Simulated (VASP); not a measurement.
A run of VASP 6.6.1 is set up as follows.

The input INCAR:

```
PREC     = Accurate       # precision mode
ENCUT    = 520            # plane-wave cutoff, eV
EDIFF    = 1E-6           # SCF threshold, eV
ISMEAR   = 0              # smearing method
SIGMA    = 0.1            # smearing width, eV
LREAL    = False          # projectors in reciprocal space
LASPH    = True           # aspherical terms in the spheres
NELM     = 100            # most SCF steps
ALGO     = Normal         # electronic algorithm
ISIF     = 2              # what is computed and relaxed
LWAVE    = False          # write WAVECAR
LCHARG   = False          # write CHGCAR
GGA      = PE             # functional
NBANDS   = 14             # bands
```

KPOINTS

```
Automatic mesh
0
Gamma
  14 14 12
```

File POSCAR:

```
TaSi
1.0
    2.9321715296      0.0000000000      0.0000000000
    0.0000000000      2.9321715296      0.0000000000
    0.0000000000      0.0000000000      3.6323645787
Ta Si
1 1
Direct
    0.5000000000      0.5000000000      0.5000000000
    0.0000000000      0.0000000000      0.0000000000
```

Potentials or basis: VASP PAW PBE potentials, release 64 (Ta_pv, Si).

Run with:

```console
$ cat potpaw_PBE.64/Ta_pv/POTCAR potpaw_PBE.64/Si/POTCAR > POTCAR
$ mpirun -np 1 vasp_std > vasp.out
```

**Question.** Estimate the band gap on the k mesh.

**Answer.** Zero (an odd number of electrons rules out a gap without spin polarisation).

**Question.** What does it give for the pressure?

**Answer.** 0.1 GPa.

Stress tensor (GPa, compression positive):
```
0.08 0.00 0.00
0.00 0.08 0.00
0.00 0.00 0.19
```

Caveat: spin-orbit coupling is left out, which moves the levels of the heavy elements.

Cost: the PBE single point behind this (2 atoms in its input) took 78 s on one MPI rank of Intel Xeon 8259CL. The host was shared with other jobs.
